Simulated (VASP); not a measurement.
InGaO:

```
In Ga O
1.0
     4.13185    0.00000    0.00000
    -2.06592    3.57828    0.00000
     0.00000    0.00000    3.58787
In Ga O
1 1 1
Direct
  0.33333 0.66667 0.00000
  0.00000 0.00000 0.50000
  0.66667 0.33333 0.50000
```

The cell was generated, and may not be a known phase.

| Quantity | Value |
| --- | --- |
| Program | VASP 6.6.1 |
| Task | relaxation of cell and atoms |
| Functional | PBE |
| Potentials or basis | VASP PAW PBE potentials, release 64 (In_d, Ga_d, O) |
| Cutoff | 600 eV |
| k mesh | 4 × 4 × 4 |
| Occupations | gaussian, width 0.15 eV |
| Spin | no spin polarisation |

At the start: pressure -1.9 GPa; volume 17.68 Å³/atom.

**Question.** How do energy, volume and symmetry change on relaxing?

**Answer.** Over 12 steps the energy falls by 187.0 meV/atom and the volume is 18.25 Å³/atom (+3.2 %); space group P-6m2 (No. 187, to 0.1 Å) before and after.

The path:
```csv
step,energy change (eV),largest force (eV/Å),pressure (GPa),volume (Å³)
1,0.0000,0.0000,-1.91,53.05
2,-0.0646,0.0000,0.51,51.42
3,-0.0966,0.0000,4.31,49.32
4,-0.1411,0.0000,4.10,49.69
5,-0.2619,0.0000,3.60,50.65
6,-0.4725,0.0000,3.03,51.92
7,-0.1644,0.0000,5.16,52.08
8,-0.5359,0.0000,3.30,52.28
9,-0.5325,0.0000,3.60,52.35
10,-0.5481,0.0000,-2.10,56.55
11,-0.5597,0.0000,-0.06,54.82
12,-0.5609,0.0000,-0.02,54.75
```

Final structure:
```xyz
3
Lattice="3.5621 0.0000 0.0000 -1.7811 3.0849 0.0000 0.0000 0.0000 4.9828" Properties=species:S:1:pos:R:3 pbc="T T T"
In    0.0000    2.0566    0.0000
Ga    3.5621    0.0000    2.4914
O     1.7811    1.0283    2.4914
```

Caveat: the k points lie up to 0.51 Å⁻¹ apart in the final cell; a cell axis changed by over 15 % at a fixed basis, so the end point is rough.

Time and hardware: the PBE cell relaxation behind this (3 atoms in its input) needed 4 min on one MPI rank of Intel Xeon 8481C. Command: `mpirun -np 1 vasp_std > vasp.out`. The host was shared with other jobs.
